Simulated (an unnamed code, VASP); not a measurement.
## Two plane-wave programs on H2Os

```
CELL_PARAMETERS angstrom
1.80130 -2.50457 0.00000
1.80130 2.50457 0.00000
0.00000 0.00000 2.50641
ATOMIC_POSITIONS crystal
H 0.85765 0.14235 0.50000
H 0.14235 0.85765 0.50000
Os 0.50000 0.50000 0.50000
```

Alike in both runs: functional PBE; k mesh 6 × 6 × 4; occupations gaussian, width 0.1 eV; no spin polarisation.

The unnamed code relaxed the structure, and its values are those at the end. VASP's run is a single point on that final structure, the one shown.

```csv
,VASP,unnamed code
version,VASP 6.6.1,unnamed code
potentials or method,"VASP PAW PBE potentials, release 64 (H, Os)","scalar-relativistic, plane waves, PAW"
plane-wave cutoff (eV),520,420
valence electrons in the cell,10,18
```

The unnamed code gave:

* gap on the k mesh at the Fermi level (eV): none
* pressure (GPa): 0.0
* rms of the force components (eV/Å): 0.000

**Question.** Which values does VASP return?

**Answer.** gap on the k mesh at the Fermi level (eV): none; pressure (GPa): 0.4; rms of the force components (eV/Å): 0.011.

A gap of «none» marks a metal or a gap that the smearing closes. With one functional, cell and mesh, what is left measures potentials, basis and numerics. VASP's potentials hold 10 valence electrons a cell and the unnamed code's 18, so a difference there can come from the potentials and not from the codes.

The k mesh is coarse, so the values compare programs but aren't converged. Spin-orbit coupling is off throughout.

Run times:

|  | unnamed code | VASP |
| --- | --- | --- |
| wall time | 61 s | not given |
| run on | 1 thread | 1 core |
| processor | Arm Neoverse N1 | Intel Xeon 8259CL |
| launch command | `dft run input.yaml --threads 1 --pin off --max-ram 2560MiB --backend cpu --events-out ev --progress --plain --runs-dir out` | `mpirun -np 1 vasp_std > vasp.out` |

Each time is that of a single run on a host shared with other jobs, which can slow it. The unnamed code's time covers its whole relaxation, of 25 steps. The unnamed code was a development build. These times show the scale of the cost.
